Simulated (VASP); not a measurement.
SrTiC2, 4 atoms in the cell. It takes space group P6/mmm (No. 191, hexagonal). Conventional cell: a = 3.791 Å, b = 3.791 Å, c = 6.092 Å, α = 90.00°, β = 90.00°, γ = 120.00°. Within 4.0 Å of Sr (site symmetry 6/mmm) lie 2 Ti at 3.05 Å and 12 C at 3.75 Å and 6 Sr at 3.79 Å. Within 2.9 Å of Ti (site symmetry 6/mmm) lie 6 C at 2.19 Å. Within 2.9 Å of C (site symmetry -6m2) lie 3 C at 2.19 Å and 3 Ti at 2.19 Å. The cell was generated, and may not be a known phase.

```yaml
Program: VASP 6.6.1
Task: single point
Functional: PBE
Potentials_or_basis: VASP PAW PBE potentials, release 64 (Sr_sv, Ti_sv, C)
Cutoff: 600 eV
k_mesh: 6 × 6 × 4
Occupations: gaussian, width 0.1 eV
Spin: collinear spin
Starting_moments: "[0.0, 1.0, 0.0, 0.0] μB"
Dipole_correction: no
Further_INCAR_settings: ALGO = Normal; EDIFF = 1e-06; NBANDS = 27
```

Potentials or basis: VASP PAW PBE potentials, release 64 (Sr_sv, Ti_sv, C).

The run is started by

```bash
$ cat potpaw_PBE.64/Sr_sv/POTCAR potpaw_PBE.64/Ti_sv/POTCAR potpaw_PBE.64/C/POTCAR > POTCAR
$ mpirun -np 1 vasp_std > vasp.out
```

Hardware: 1 thread of Intel Xeon 8481C (shared host).

Q: Estimate the wall time of this run.

A: Wall time 2.3 min on 1 thread of Intel Xeon 8481C, on a shared host, peak memory 0.29 GiB. Counts: scf iterations 18, k points 21.
